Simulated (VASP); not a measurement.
Set up this calculation in VASP 6.6.1, as the native input.

```
Task                   : single point
Functional             : PBE
Potentials or basis    : VASP PAW PBE potentials, release 64 (Sb, Au)
Cutoff                 : 520 eV
k mesh                 : 6 × 6 × 6
Occupations            : gaussian, width 0.1 eV
Spin                   : no spin polarisation
Dipole correction      : no
Further INCAR settings : ALGO = Fast; EDIFF = 1e-07; NBANDS = 36
```

The structure of SbAu2 lies in POSCAR:

```
SbAu2
1.0
    5.9983803717      0.0000000000      0.0000000000
    0.0000000000      5.9983803717      0.0000000000
    0.0000000000      0.0000000000      5.9983803717
Sb Au
2 4
Direct
    0.0000000000      0.0000000000      0.0000000000
    0.5000000000      0.5000000000      0.5000000000
    0.2500000000      0.2500000000      0.2500000000
    0.2500000000      0.7500000000      0.7500000000
    0.7500000000      0.7500000000      0.2500000000
    0.7500000000      0.2500000000      0.7500000000
```

The input as run:

INCAR

```
SYSTEM = SbAu2
ALGO = Fast ; EDIFF = 1E-7
ENCUT = 520 ; GGA = PE
ISIF = 2 ; ISMEAR = 0
LASPH = .TRUE. ; LCHARG = .FALSE.
LREAL = .FALSE. ; LWAVE = .FALSE.
NBANDS = 36 ; NELM = 60
PREC = Accurate ; SIGMA = 0.1
```

KPOINTS

```
k-points
0
G
  6 6 6
  0 0 0
```

Potentials or basis: VASP PAW PBE potentials, release 64 (Sb, Au).

Command:

```console
$ cat potpaw_PBE.64/Sb/POTCAR potpaw_PBE.64/Au/POTCAR > POTCAR
$ mpirun -np 1 vasp_std > vasp.out
```

Results of the run:

```
Pressure               : -0.1 GPa
Band gap on the k mesh : zero (bands 27 and 28 overlap by 1.50 eV)
```

Caveat: spin-orbit coupling is left out, which moves the levels of the heavy elements.

Run time: 78 s on 1 thread of AMD EPYC 9R45 (Zen 5), with other jobs on the host, peak memory 0.36 GiB.
